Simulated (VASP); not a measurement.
# TbMo (Pm-3m) in VASP: single point with PBE

Aim: the single point of TbMo with PBE.

Everything below comes from runs of VASP 6.6.1. Logs are shortened: lines on timing, memory, paths and dates and some standing lists are left out, and cuts for length are marked.

## 1. The cell of the first run

It takes space group Pm-3m (No. 221, cubic). Conventional cell: a = 3.550 Å, b = 3.550 Å, c = 3.550 Å, α = 90.00°, β = 90.00°, γ = 90.00°. Tb (site symmetry m-3m) has 8 Mo at 3.07 Å and 6 Tb at 3.55 Å within 4.0 Å. Mo (site symmetry m-3m) has 8 Tb at 3.07 Å and 6 Mo at 3.55 Å within 4.0 Å.

## 2. Single point, PBE, collinear spin, ferromagnetic start

INCAR reads:

```
PREC = Accurate
ENCUT = 520
EDIFF = 1E-6
ISMEAR = 0
SIGMA = 0.1
LREAL = F
LASPH = T
NELM = 150
ALGO = Normal
ISIF = 2
LWAVE = F
LCHARG = F
ISPIN = 2
MAGMOM = 0 1
LORBIT = 11
LMAXMIX = 6
GGA = PE
NBANDS = 28
```

KPOINTS reads:

```
regular mesh
0
Gamma
  6 6 6
```

POSCAR reads:

```
TbMo
1.0
    3.5502245200      0.0000000000      0.0000000000
    0.0000000000      3.5502245200      0.0000000000
    0.0000000000      0.0000000000      3.5502245200
Tb Mo
1 1
Direct
    0.0000000000      0.0000000000      0.0000000000
    0.5000000000      0.5000000000      0.5000000000
```

Potentials or basis: VASP PAW PBE potentials, release 64 (Tb, Mo_sv).

The run is started by

```sh
$ cat potpaw_PBE.64/Tb/POTCAR potpaw_PBE.64/Mo_sv/POTCAR > POTCAR
$ mpirun -np 1 vasp_std > vasp.out
```

OUTCAR:

```text
PREC = Accurate
   ENCUT = 520
   EDIFF = 1E-6
   ISMEAR = 0
   LREAL = F
   LASPH = T
   NELM = 150
   ISIF = 2
   ISPIN = 2
   LORBIT = 11
   GGA = PE

 ion  position               nearest neighbor table
   1  0.000  0.000  0.000-   2 3.07   2 3.07   2 3.07   2 3.07   2 3.07   2 3.07   2 3.07   2 3.07

   2  0.500  0.500  0.500-   1 3.07   1 3.07   1 3.07   1 3.07   1 3.07   1 3.07   1 3.07   1 3.07

  LATTYP: Found a simple cubic cell.
 ALAT       =     3.5502245200

  Lattice vectors:

 A1 = (   3.5502245200,   0.0000000000,   0.0000000000)
 A2 = (   0.0000000000,   3.5502245200,   0.0000000000)
 A3 = (   0.0000000000,   0.0000000000,   3.5502245200)

Analysis of symmetry for initial positions (statically):
=====================================================================
 Subroutine PRICEL returns:
 Original cell was already a primitive cell.

 Routine SETGRP: Setting up the symmetry group for a
 simple cubic supercell.

 Subroutine GETGRP returns: Found 48 space group operations
 (whereof 48 operations were pure point group operations)
 out of a pool of 48 trial point group operations.

The static configuration has the point symmetry O_h .

Analysis of symmetry for dynamics (positions and initial velocities):
=====================================================================
 Subroutine PRICEL returns:
 Original cell was already a primitive cell.

 Routine SETGRP: Setting up the symmetry group for a
 simple cubic supercell.

 Subroutine GETGRP returns: Found 48 space group operations
 (whereof 48 operations were pure point group operations)
 out of a pool of 48 trial point group operations.

The dynamic configuration has the point symmetry O_h .

Analysis of structural, dynamic, and magnetic symmetry:
=====================================================================
 Subroutine PRICEL returns:
 Original cell was already a primitive cell.

 Routine SETGRP: Setting up the symmetry group for a
 simple cubic supercell.

 Subroutine GETGRP returns: Found 48 space group operations
 (whereof 48 operations were pure point group operations)
 out of a pool of 48 trial point group operations.

The overall configuration has the point symmetry O_h .

 Subroutine INISYM returns: Found 48 space group operations
 (whereof 48 operations are pure point group operations),
 and found     1 'primitive' translations

----------------------------------------------------------------------------------------

                                     Primitive cell

  volume of cell :      44.7474

  direct lattice vectors                    reciprocal lattice vectors
     3.550224520  0.000000000  0.000000000     0.281672326  0.000000000  0.000000000
     0.000000000  3.550224520  0.000000000     0.000000000  0.281672326  0.000000000
     0.000000000  0.000000000  3.550224520     0.000000000  0.000000000  0.281672326

  length of vectors
     3.550224520  3.550224520  3.550224520     0.281672326  0.281672326  0.281672326

  position of ions in fractional coordinates (direct lattice)
     0.000000000  0.000000000  0.000000000
     0.500000000  0.500000000  0.500000000

  ion indices of the primitive-cell ions
   primitive index   ion index
                 1           1
                 2           2

----------------------------------------------------------------------------------------

 KPOINTS: regular mesh

Automatic generation of k-mesh.
 Grid dimensions read from file:
 generate k-points for:    6    6    6

 Generating k-lattice:

  Cartesian coordinates                     Fractional coordinates (reciprocal lattice)
     0.046945388  0.000000000  0.000000000     0.166666667  0.000000000  0.000000000
     0.000000000  0.046945388  0.000000000     0.000000000  0.166666667  0.000000000
     0.000000000  0.000000000  0.046945388     0.000000000  0.000000000  0.166666667

  Length of vectors
     0.046945388  0.046945388  0.046945388

  Shift w.r.t. Gamma in fractional coordinates (k-lattice)
     0.000000000  0.000000000  0.000000000

 Subroutine IBZKPT returns following result:
 ===========================================

 Found     20 irreducible k-points:

 Following reciprocal coordinates:
            Coordinates               Weight
  0.000000  0.000000  0.000000      1.000000
  0.166667  0.000000  0.000000      6.000000
  0.333333  0.000000  0.000000      6.000000
  0.500000  0.000000  0.000000      3.000000
  0.166667  0.166667  0.000000     12.000000
  0.333333  0.166667  0.000000     24.000000
[... 12 lines left out ...]
  0.500000  0.500000  0.333333      6.000000
  0.500000  0.500000  0.500000      1.000000
   k-points           NKPTS =     20   k-points in BZ     NKDIM =     20   number of bands    NBANDS=     28
   number of dos      NEDOS =    301   number of ions     NIONS =      2
   total plane-waves  NPLWV =  21952
   dimension x,y,z NGX =    28 NGY =   28 NGZ =   28
   dimension x,y,z NGXF=    56 NGYF=   56 NGZF=   56
   ions per type =               1   1
   NGX,Y,Z   is equivalent  to a cutoff of  13.11, 13.11, 13.11 a.u.
   NGXF,Y,Z  is equivalent  to a cutoff of  26.22, 26.22, 26.22 a.u.
 SYSTEM =  unknown system
   PREC   = accura    normal or accurate (medium, high low for compatibility)
   ISTART =      0    job   : 0-new  1-cont  2-samecut
   ICHARG =      2    charge: 1-file 2-atom 10-const
   ISPIN  =      2    spin polarized calculation?
   LNONCOLLINEAR =      F non collinear calculations
   LSORBIT =      F    spin-orbit coupling
   LASPH  =      T    aspherical Exc in radial PAW
   ENCUT  =  520.0 eV  38.22 Ry    6.18 a.u.   6.60  6.60  6.60*2*pi/ulx,y,z
   NELM   =    150;   NELMIN=  2; NELMDL= -5     # of ELM steps
   EDIFF  = 0.1E-05   stopping-criterion for ELM
   LREAL  =      F    real-space projection
   EDIFFG = 0.1E-04   stopping-criterion for IOM
   NSW    =      0    number of steps for IOM
   IBRION =     -1    ionic relax: 0-MD 1-quasi-New 2-CG
   NFREE  =      0    steps in history (QN), initial steepest desc. (CG)
   ISIF   =      2    stress and relaxation
   ISYM   =      2    0-nonsym 1-usesym 2-fastsym
   POTIM  = 0.5000    time-step for ionic-motion
   TEBEG  =    0.0;   TEEND  =   0.0 temperature during run
   PSTRESS=    0.0 pullay stress
   NELECT =      33.0000    total number of electrons
   NUPDOWN=      -1.0000    fix difference up-down
   EMIN   =  10.00;   EMAX   =-10.00  energy-range for DOS
   EFERMI =   0.00;   METHOD = LEGACY
   ISMEAR =     0;   SIGMA  =   0.10  broadening in eV -4-tet -1-fermi 0-gaus
   EFERMI_NEDOS =   21; number of points for ismear=-14 and -15
   IALGO  =     38    algorithm
   IMIX   =      4    mixing-type and parameters
     AMIX     =   0.40;   BMIX     =  1.00
     AMIX_MAG =   1.60;   BMIX_MAG =  1.00
  volume/ion in A,a.u.               =      22.37       150.99
  Fermi-wavevector in a.u.,A,eV,Ry     =   1.479075  2.795047 29.764978  2.187664
  Thomas-Fermi vector in A             =   2.593278
   LORBIT       =     11    0 simple, 1 ext, 2 COOP (PROOUT), +10 PAW based schemes
   GGA     = PE    functional components
   LHFCALC =     F    Hartree Fock is set to
   AEXX    =    0.0000 exact exchange contribution
   IVDW    =     0    specifies the selected vdW correction
   LEPSILON=     F    determine dielectric tensor
   LRPA    =     F    only Hartree local field effects (RPA)
 spin polarized calculation
 Gauss-broadening in eV      SIGMA  =   0.10
  energy-cutoff  :      520.00
  volume of cell :       44.75
 maximum number of plane-waves:      1228
 NGX is ok and might be reduce to    28
   NGX = 13   NGY = 13   NGZ = 13

 number of electron      32.9999984 magnetization      -0.6719031

 number of electron      32.9999997 magnetization       5.1752606

 Free energy of the ion-electron system (eV)
  ---------------------------------------------------
  ext. energy  EPLUGINS =         0.00000000
  ---------------------------------------------------
  free energy    TOTEN  =       -19.32809218 eV

  energy without entropy =      -19.28829687  energy(sigma->0) =      -19.30819453

 E-fermi :   5.9407     XC(G=0): -11.6358

 val. band max:        5.9271325780   @ k =   0.5000   0.5000   0.0000
 cond. band min:       5.9408376329   @ k =   0.5000   0.0000   0.0000
 fundamental gap:      0.0137050549
 Fermi energy:         5.9407136130

 spin component 1

 k-point     1 :       0.0000    0.0000    0.0000
  band No.  band energies     occupation
      1     -54.1238      1.00000
      2     -39.7907      1.00000
      3     -28.1659      1.00000
      4     -28.1659      1.00000
      5     -28.1659      1.00000
      6     -16.1094      1.00000
[... 20 lines left out ...]
     27      14.3428      0.00000
     28      14.3428      0.00000
[... 559 lines left out ...]
 k-point    20 :       0.5000    0.5000    0.5000
  band No.  band energies     occupation
      1     -54.1116      1.00000
      2     -39.7274      1.00000
      3     -28.2227      1.00000
      4     -28.2227      1.00000
      5     -28.2227      1.00000
      6     -16.4537      1.00000
[... 20 lines left out ...]
     27      15.6631      0.00000
     28      16.1532      0.00000
 Fermi energy:         5.9407136130

 spin component 2

 k-point     1 :       0.0000    0.0000    0.0000
  band No.  band energies     occupation
      1     -54.5732      1.00000
      2     -37.1596      1.00000
      3     -28.6644      1.00000
      4     -28.6644      1.00000
      5     -28.6644      1.00000
      6     -14.2251      1.00000
[... 20 lines left out ...]
     27      14.4303      0.00000
     28      14.4303      0.00000
[... 559 lines left out ...]
 k-point    20 :       0.5000    0.5000    0.5000
  band No.  band energies     occupation
      1     -54.5611      1.00000
      2     -37.0807      1.00000
      3     -28.7207      1.00000
      4     -28.7207      1.00000
      5     -28.7207      1.00000
      6     -14.6385      1.00000
[... 20 lines left out ...]
     27      16.2240      0.00000
     28      16.4416      0.00000

------------------------ aborting loop because EDIFF is reached ----------------------------------------

  FORCE on cell =-STRESS in cart. coord.  units (eV):
  Direction    XX          YY          ZZ          XY          YZ          ZX
  --------------------------------------------------------------------------------------
  -------------------------------------------------------------------------------------
  Total       -1.7165136     -1.7165136     -1.7165136      0.0000000     -0.0000000      0.0000000
  in kB      -61.4596911    -61.4596911    -61.4596911      0.0000000     -0.0000000      0.0000000
  external PRESSURE =     -61.4596911 kB  Pullay stress =       0.0000000 kB

 VOLUME and BASIS-vectors are now :
 -----------------------------------------------------------------------------
  energy-cutoff  :      520.00
  volume of cell :       44.75
      direct lattice vectors                 reciprocal lattice vectors
     3.550224520  0.000000000  0.000000000     0.281672326  0.000000000  0.000000000
     0.000000000  3.550224520  0.000000000     0.000000000  0.281672326  0.000000000
     0.000000000  0.000000000  3.550224520     0.000000000  0.000000000  0.281672326

 POSITION                                       TOTAL-FORCE (eV/Angst)
 -----------------------------------------------------------------------------------
      0.00000      0.00000      0.00000         0.000000      0.000000      0.000000
      1.77511      1.77511      1.77511         0.000000      0.000000      0.000000
 -----------------------------------------------------------------------------------
    total drift:                                0.000000      0.000000      0.000000

  FREE ENERGIE OF THE ION-ELECTRON SYSTEM (eV)
  ---------------------------------------------------
  free  energy   TOTEN  =       -19.3280921811 eV

  energy  without entropy=      -19.2882968703  energy(sigma->0) =      -19.30819453

 total charge

# of ion       s       p       d       f       tot
--------------------------------------------------
    1        2.084   5.618   0.669   7.951  16.323
    2        2.336   6.050   3.934   0.000  12.321
--------------------------------------------------
tot          4.420  11.669   4.603   7.951  28.643

 magnetization (x)

# of ion       s       p       d       f       tot
--------------------------------------------------
    1        0.005  -0.065   0.080   5.866   5.885
    2       -0.025  -0.006  -0.709   0.000  -0.739
--------------------------------------------------
tot         -0.020  -0.070  -0.629   5.866   5.147
```

Wall time 8.1 min (1 thread of AMD EPYC 7R13 (Zen 3), shared host); peak memory 0.19 GiB.

Results:

```
Free energy                                           : -19.3281 eV
Pressure                                              : -6.1 GPa
Net moment                                            : 5.18 μB per cell
Site moments                                          : Tb +5.88; Mo -0.74 μB
Valence electrons inside the program's atomic spheres : Tb 16.32; Mo 12.32
```

Caveat: the magnetic or orbital state may not be the lowest; spin-orbit coupling is left out, which moves the levels of the heavy elements; without U or exact exchange the f levels are misplaced, which can close gaps and shift moments and volumes. The state reached can hang on the start; a lower one may exist.
